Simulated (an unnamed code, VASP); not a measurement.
## Two plane-wave programs on WC

```
CELL_PARAMETERS angstrom
0.00000 2.19542 2.19542
2.19268 0.00274 2.19268
2.19268 2.19268 0.00274
ATOMIC_POSITIONS crystal
W 0.00000 0.00000 0.00000
C 0.50000 0.50000 0.50000
```

Change from the starting cell: strain +0.0025 x Voigt [0, 0, 0, 1, 0, 0], atoms carried along.

Alike in both runs: task single point; functional PBEsol; k mesh 18 × 18 × 18; occupations gaussian, width 0.15 eV; no spin polarisation.

```csv
,VASP,unnamed code
version,VASP 6.6.1,unnamed code
potentials or method,"VASP PAW PBE potentials, release 64 (W_sv, C_h)","scalar-relativistic, plane waves, PAW"
plane-wave cutoff (eV),1300,420
valence electrons in the cell,18,18
```

The unnamed code gave:

- gap on the k mesh at the Fermi level (eV): none
- pressure (GPa): -10.1
- traceless stress, the component that is largest in VASP (GPa): -0.37

Q: What did VASP give for the same quantities?

A: gap on the k mesh at the Fermi level (eV): none; pressure (GPa): -9.2; traceless stress, the component that is largest in VASP (GPa): -0.37.

VASP's potentials were made for PBE, not for PBEsol. A gap of «none» marks a metal or a gap that the smearing closes. The functional is the same, so the differences come from potentials, cutoffs and numerics.

Neither program's run includes spin-orbit coupling.

Time and hardware:

- unnamed code: 13 s of wall time on 1 thread of an Intel Xeon Platinum 8488C (Sapphire Rapids), started by `dft run input.yaml --threads 1 --pin off --max-ram 2560MiB --backend cpu --events-out ev --progress --plain --runs-dir out`.

Each time is that of a single run on a shared host, so it is rough. A time includes anything else that the run computed. The unnamed code was a development build.
